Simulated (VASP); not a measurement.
# AlGa2N2 (I4/mmm) in VASP: a series of runs

AlGa2N2 is run at these levels: PBE; tasks: single point.

Program: VASP 6.6.1. These are calculated values, not measurements. Logs are shortened: lines on timing, memory, paths and dates and some standing lists are left out, and cuts for length are marked.

**1. The cell of the first run**

The structure is tetragonal, space group I4/mmm (No. 139). Conventional cell: a = 3.826 Å, b = 3.826 Å, c = 9.400 Å, α = 90.00°, β = 90.00°, γ = 90.00°. Within 3.9 Å of Al (site symmetry 4/mmm) lie 10 N at 2.90 to 3.65 Å and 8 Ga at 3.03 Å and 4 Al at 3.83 Å. Within 3.1 Å of Ga (site symmetry -4m2) lie 4 N at 2.31 Å and 4 Ga at 2.71 Å and 4 Al at 3.03 Å. Within 3.0 Å of N (site symmetry 4mm) lie 1 N at 2.11 Å and 4 Ga at 2.31 Å and 4 Al at 2.90 Å.

The cell was generated, and may not be a known phase.

**2. Single point, PBE**

INCAR reads:

```
SYSTEM = AlGa2N2
PREC = Accurate
ENCUT = 520
EDIFF = 1E-6
ISMEAR = 0
SIGMA = 0.1
LREAL = .False.
LASPH = .True.
NELM = 60
ALGO = Normal
ISIF = 2
LWAVE = .False.
LCHARG = .False.
GGA = PE
NBANDS = 28
```

KPOINTS reads:

```
Automatic mesh
0
Gamma
  6 6 6
  0 0 0
```

POSCAR reads:

```
AlGa2N2
1.0
   -1.9128911300      1.9128911300      4.6997968400
    1.9128911300     -1.9128911300      4.6997968400
    1.9128911300      1.9128911300     -4.6997968400
Al Ga N
1 2 2
Direct
    0.0000000000      0.0000000000      0.0000000000
    0.7500000000      0.2500000000      0.5000000000
    0.2500000000      0.7500000000      0.5000000000
    0.3880000100      0.3880000100      0.0000000000
    0.6119999900      0.6119999900      0.0000000000
```

Potentials or basis: VASP PAW PBE potentials, release 64 (Al, Ga_d, N).

Command:

```bash
$ cat potpaw_PBE.64/Al/POTCAR potpaw_PBE.64/Ga_d/POTCAR potpaw_PBE.64/N/POTCAR > POTCAR
$ mpirun -np 1 vasp_std > vasp.out
```

OUTCAR:

```text
SYSTEM = AlGa2N2
   PREC = Accurate
   ENCUT = 520
   EDIFF = 1E-6
   ISMEAR = 0
   LREAL = .False.
   LASPH = .True.
   NELM = 60
   ISIF = 2
   GGA = PE

 ion  position               nearest neighbor table
   1  0.000  0.000  0.000-   2 3.03   3 3.03   2 3.03   3 3.03   2 3.03   3 3.03   2 3.03   3 3.03

   2  0.750  0.250  0.500-   4 2.31   5 2.31   4 2.31   5 2.31   3 2.71   3 2.71   3 2.71   3 2.71
                             1 3.03   1 3.03   1 3.03   1 3.03
   3  0.250  0.750  0.500-   4 2.31   5 2.31   4 2.31   5 2.31   2 2.71   2 2.71   2 2.71   2 2.71
                             1 3.03   1 3.03   1 3.03   1 3.03
   4  0.388  0.388  0.000-   2 2.31   3 2.31   3 2.31   2 2.31
   5  0.612  0.612  0.000-   3 2.31   2 2.31   2 2.31   3 2.31

  LATTYP: Found a body centered tetragonal cell.
 ALAT       =     3.8257822600
 C/A-ratio  =     2.4569076443

  Lattice vectors:

 A1 = (  -1.9128911300,   1.9128911300,   4.6997968400)
 A2 = (   1.9128911300,  -1.9128911300,   4.6997968400)
 A3 = (   1.9128911300,   1.9128911300,  -4.6997968400)

Analysis of symmetry for initial positions (statically):
=====================================================================
 Subroutine PRICEL returns:
 Original cell was already a primitive cell.

 Routine SETGRP: Setting up the symmetry group for a
 body centered tetragonal supercell.

 Subroutine GETGRP returns: Found 16 space group operations
 (whereof 16 operations were pure point group operations)
 out of a pool of 16 trial point group operations.

The static configuration has the point symmetry D_4h.

Analysis of symmetry for dynamics (positions and initial velocities):
=====================================================================
 Subroutine PRICEL returns:
 Original cell was already a primitive cell.

 Routine SETGRP: Setting up the symmetry group for a
 body centered tetragonal supercell.

 Subroutine GETGRP returns: Found 16 space group operations
 (whereof 16 operations were pure point group operations)
 out of a pool of 16 trial point group operations.

The dynamic configuration has the point symmetry D_4h.

 Subroutine INISYM returns: Found 16 space group operations
 (whereof 16 operations are pure point group operations),
 and found     1 'primitive' translations

----------------------------------------------------------------------------------------

                                     Primitive cell

  volume of cell :      68.7891

  direct lattice vectors                    reciprocal lattice vectors
    -1.912891130  1.912891130  4.699796840     0.000000000  0.261384452  0.106387577
     1.912891130 -1.912891130  4.699796840     0.261384452  0.000000000  0.106387577
     1.912891130  1.912891130 -4.699796840     0.261384452  0.261384452  0.000000000

  length of vectors
     5.422766387  5.422766387  5.422766387     0.282205862  0.282205862  0.369653437

  position of ions in fractional coordinates (direct lattice)
     0.000000000  0.000000000  0.000000000
     0.750000000  0.250000000  0.500000000
     0.250000000  0.750000000  0.500000000
     0.388000010  0.388000010  0.000000000
     0.611999990  0.611999990  0.000000000

  ion indices of the primitive-cell ions
   primitive index   ion index
                 1           1
                 2           2
                 3           3
                 4           4
                 5           5

----------------------------------------------------------------------------------------

 KPOINTS: Automatic mesh

Automatic generation of k-mesh.
 Grid dimensions read from file:
 generate k-points for:    6    6    6

 Generating k-lattice:

  Cartesian coordinates                     Fractional coordinates (reciprocal lattice)
     0.000000000  0.043564075  0.017731263     0.166666667 -0.000000000  0.000000000
     0.043564075  0.000000000  0.017731263    -0.000000000  0.166666667  0.000000000
     0.043564075  0.043564075  0.000000000     0.000000000  0.000000000  0.166666667

  Length of vectors
     0.047034310  0.047034310  0.061608906

  Shift w.r.t. Gamma in fractional coordinates (k-lattice)
     0.000000000  0.000000000  0.000000000

 Subroutine IBZKPT returns following result:
 ===========================================

 Found     30 irreducible k-points:

 Following reciprocal coordinates:
            Coordinates               Weight
  0.000000  0.000000  0.000000      1.000000
  0.166667 -0.000000  0.000000      8.000000
  0.333333 -0.000000  0.000000      8.000000
  0.500000 -0.000000  0.000000      4.000000
  0.166667  0.166667  0.000000      8.000000
  0.333333  0.166667  0.000000     16.000000
[... 16 lines left out ...]
 -0.333333 -0.333333  0.166667      8.000000
 -0.166667 -0.333333  0.166667      8.000000
 [... further k-points ...]
   k-points           NKPTS =     30   k-points in BZ     NKDIM =     30   number of bands    NBANDS=     28
   number of dos      NEDOS =    301   number of ions     NIONS =      5
   total plane-waves  NPLWV =  64000
   dimension x,y,z NGX =    40 NGY =   40 NGZ =   40
   dimension x,y,z NGXF=    80 NGYF=   80 NGZF=   80
   ions per type =               1   2   2
   NGX,Y,Z   is equivalent  to a cutoff of  12.26, 12.26, 12.26 a.u.
   NGXF,Y,Z  is equivalent  to a cutoff of  24.53, 24.53, 24.53 a.u.
 SYSTEM =  AlGa2N2
   PREC   = accura    normal or accurate (medium, high low for compatibility)
   ISTART =      0    job   : 0-new  1-cont  2-samecut
   ICHARG =      2    charge: 1-file 2-atom 10-const
   ISPIN  =      1    spin polarized calculation?
   LNONCOLLINEAR =      F non collinear calculations
   LSORBIT =      F    spin-orbit coupling
   LASPH  =      T    aspherical Exc in radial PAW
   ENCUT  =  520.0 eV  38.22 Ry    6.18 a.u.  10.08 10.08 10.08*2*pi/ulx,y,z
   NELM   =     60;   NELMIN=  2; NELMDL= -5     # of ELM steps
   EDIFF  = 0.1E-05   stopping-criterion for ELM
   LREAL  =      F    real-space projection
   EDIFFG = 0.1E-04   stopping-criterion for IOM
   NSW    =      0    number of steps for IOM
   IBRION =     -1    ionic relax: 0-MD 1-quasi-New 2-CG
   NFREE  =      0    steps in history (QN), initial steepest desc. (CG)
   ISIF   =      2    stress and relaxation
   ISYM   =      2    0-nonsym 1-usesym 2-fastsym
   POTIM  = 0.5000    time-step for ionic-motion
   TEBEG  =    0.0;   TEEND  =   0.0 temperature during run
   PSTRESS=    0.0 pullay stress
   NELECT =      39.0000    total number of electrons
   NUPDOWN=      -1.0000    fix difference up-down
   EMIN   =  10.00;   EMAX   =-10.00  energy-range for DOS
   EFERMI =   0.00;   METHOD = LEGACY
   ISMEAR =     0;   SIGMA  =   0.10  broadening in eV -4-tet -1-fermi 0-gaus
   EFERMI_NEDOS =   21; number of points for ismear=-14 and -15
   IALGO  =     38    algorithm
   IMIX   =      4    mixing-type and parameters
     AMIX     =   0.40;   BMIX     =  1.00
     AMIX_MAG =   1.60;   BMIX_MAG =  1.00
  volume/ion in A,a.u.               =      13.76        92.84
  Fermi-wavevector in a.u.,A,eV,Ry     =   1.354950  2.560484 24.978782  1.835889
  Thomas-Fermi vector in A             =   2.482078
   LORBIT       =      0    0 simple, 1 ext, 2 COOP (PROOUT), +10 PAW based schemes
   GGA     = PE    functional components
   LHFCALC =     F    Hartree Fock is set to
   AEXX    =    0.0000 exact exchange contribution
   IVDW    =     0    specifies the selected vdW correction
   LEPSILON=     F    determine dielectric tensor
   LRPA    =     F    only Hartree local field effects (RPA)
 non-spin polarized calculation
 Gauss-broadening in eV      SIGMA  =   0.10
  energy-cutoff  :      520.00
  volume of cell :       68.79
 maximum number of plane-waves:      1866
   NGX = 21   NGY = 21   NGZ = 21

 number of electron      39.0000007 magnetization

 Free energy of the ion-electron system (eV)
  ---------------------------------------------------
  ext. energy  EPLUGINS =         0.00000000
  ---------------------------------------------------
  free energy    TOTEN  =       -21.09293281 eV

  energy without entropy =      -21.08271512  energy(sigma->0) =      -21.08782396

 E-fermi :   6.4996     XC(G=0): -11.0745

 val. band max:        6.4366974292   @ k =   0.1667   0.1667   0.0000
 cond. band min:       6.5212582639   @ k =   0.3333  -0.0000   0.0000
 fundamental gap:      0.0845608347
 Fermi energy:         6.4995845738

 k-point     1 :       0.0000    0.0000    0.0000
  band No.  band energies     occupation
      1      -9.7208      2.00000
      2      -9.4956      2.00000
      3      -9.2833      2.00000
      4      -9.0480      2.00000
      5      -9.0429      2.00000
      6      -9.0429      2.00000
[... 20 lines left out ...]
     27      10.8936      0.00000
     28      15.9019      0.00000

 k-point     2 :       0.1667   -0.0000    0.0000
  band No.  band energies     occupation
      1      -9.6498      2.00000
      2      -9.4298      2.00000
      3      -9.2459      2.00000
      4      -9.0620      2.00000
      5      -9.0283      2.00000
      6      -8.9223      2.00000
[... 20 lines left out ...]
     27      11.4258      0.00000
     28      15.5792      0.00000

 k-point     3 :       0.3333   -0.0000    0.0000
  band No.  band energies     occupation
      1      -9.5625      2.00000
      2      -9.3014      2.00000
      3      -9.1393      2.00000
      4      -9.0087      2.00000
      5      -8.9891      2.00000
      6      -8.9415      2.00000
[... 20 lines left out ...]
     27      12.7845      0.00000
     28      13.4169      0.00000

 k-point     4 :       0.5000   -0.0000    0.0000
  band No.  band energies     occupation
      1      -9.5331      2.00000
      2      -9.2459      2.00000
      3      -8.9831      2.00000
      4      -8.9824      2.00000
      5      -8.9535      2.00000
      6      -8.9491      2.00000
[... 578 lines left out ...]
     27      11.5930      0.00000
     28      13.3641      0.00000

 k-point    23 :      -0.3333   -0.3333    0.1667
  band No.  band energies     occupation
      1      -9.6349      2.00000
      2      -9.2698      2.00000
      3      -9.2037      2.00000
      4      -9.0367      2.00000
      5      -8.9842      2.00000
      6      -8.9518      2.00000
[... 20 lines left out ...]
     27      12.2104      0.00000
     28      12.4476      0.00000

 k-point    24 :      -0.1667   -0.3333    0.1667
  band No.  band energies     occupation
      1      -9.6639      2.00000
      2      -9.3039      2.00000
      3      -9.2458      2.00000
      4      -9.0521      2.00000
      5      -9.0262      2.00000
      6      -8.8991      2.00000
[... 20 lines left out ...]
     27      12.0912      0.00000
     28      13.8220      0.00000

 [... further k-points ...]

------------------------ aborting loop because EDIFF is reached ----------------------------------------

  FORCE on cell =-STRESS in cart. coord.  units (eV):
  Direction    XX          YY          ZZ          XY          YZ          ZX
  --------------------------------------------------------------------------------------
  -------------------------------------------------------------------------------------
  Total       -1.1796644     -1.1796644     -0.4923851      0.0000000     -0.0000000     -0.0000000
  in kB      -27.4757456    -27.4757456    -11.4682164      0.0000000     -0.0000000     -0.0000000
  external PRESSURE =     -22.1399025 kB  Pullay stress =       0.0000000 kB

 VOLUME and BASIS-vectors are now :
 -----------------------------------------------------------------------------
  energy-cutoff  :      520.00
  volume of cell :       68.79
      direct lattice vectors                 reciprocal lattice vectors
    -1.912891130  1.912891130  4.699796840     0.000000000  0.261384452  0.106387577
     1.912891130 -1.912891130  4.699796840     0.261384452  0.000000000  0.106387577
     1.912891130  1.912891130 -4.699796840     0.261384452  0.261384452  0.000000000

 POSITION                                       TOTAL-FORCE (eV/Angst)
 -----------------------------------------------------------------------------------
      0.00000      0.00000      0.00000         0.000000      0.000000      0.000000
      0.00000      1.91289      2.34990         0.000000      0.000000      0.000000
      1.91289      0.00000      2.34990         0.000000      0.000000      0.000000
      0.00000      0.00000      3.64704        -0.000000     -0.000000     -1.991929
      0.00000      0.00000      5.75255        -0.000000     -0.000000      1.991929
 -----------------------------------------------------------------------------------
    total drift:                               -0.000000     -0.000000     -0.000000

  FREE ENERGIE OF THE ION-ELECTRON SYSTEM (eV)
  ---------------------------------------------------
  free  energy   TOTEN  =       -21.0929328102 eV

  energy  without entropy=      -21.0827151179  energy(sigma->0) =      -21.08782396
```

Wall time 44 s (1 thread of Intel Xeon 6975P-C (Granite Rapids), shared host); peak memory 0.26 GiB.

Results:

| Property | Result |
| --- | --- |
| Free energy | -21.0929 eV |
| Pressure | -2.2 GPa |
| Largest force | 1.992 eV/Å |
| Band gap on the k mesh | zero (an odd number of electrons rules out a gap without spin polarisation) |

Forces in eV/Å, atoms in the order of the input:
```
Al   0.000  0.000  0.000
Ga   0.000  0.000  0.000
Ga   0.000  0.000  0.000
N    0.000  0.000 -1.992
N    0.000  0.000  1.992
```

Caveat: forces of over 1 eV/Å act on the atoms, so gaps and moduli don't describe the material at rest.

(Part 1 of 2 ends here.)

The gap in the log of VASP goes by the Fermi energy; the results here count the filled bands.